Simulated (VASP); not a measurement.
Wanted: the native input for a VASP 6.6.1 run.

* Task: single point
* Functional: PBE
* Potentials or basis: VASP PAW PBE potentials, release 64 (Ru_pv)
* Cutoff: 400 eV
* k mesh: 15 × 15 × 1
* Occupations: methfessel-paxton, width 0.1 eV
* Spin: no spin polarisation
* Dipole correction: yes
* Further INCAR settings: ALGO = Normal; EDIFF = 1e-06; NBANDS = 51; NELMDL = -8

The structure of Ru lies in POSCAR:

```
Ru
1.0
    2.7197522755      0.0000000000      0.0000000000
   -1.3598761377      2.3553745626      0.0000000000
    0.0000000000      0.0000000000     32.3006471226
Ru
6
Direct
    0.3333333333      0.6666666667      0.1857547924
    0.6666666667      0.3333333333      0.2495413600
    0.3333333333      0.6666666667      0.3157900497
    0.6666666667      0.3333333333      0.3838377922
    0.3333333333      0.6666666667      0.4496769644
    0.6666666667      0.3333333333      0.5144604844
```

The input as run:

INCAR

```
  ALGO = Normal
  DIPOL = 0.5 0.5 0.350
  EDIFF = 1E-6
  ENCUT = 400
  GGA = PE
  GGA_COMPAT = F
  IDIPOL = 3
  ISIF = 2
  ISMEAR = 1
  LASPH = T
  LCHARG = F
  LDIPOL = T
  LREAL = F
  LWAVE = F
  NBANDS = 51
  NELM = 120
  NELMDL = -8
  PREC = Accurate
  SIGMA = 0.1
```

KPOINTS

```
k-points
0
Gamma
  15 15 1
```

Potentials or basis: VASP PAW PBE potentials, release 64 (Ru_pv).

Run with:

```sh
$ cat potpaw_PBE.64/Ru_pv/POTCAR > POTCAR
$ mpirun -np 1 vasp_std > vasp.out
```

It gave:

- Largest force: 0.357 eV/Å
- Band gap on the k mesh: zero (bands 42 and 43 overlap by 2.40 eV)

Wall time 7.1 min on 1 thread of Intel Xeon 8481C (shared host), peak memory 0.32 GiB.
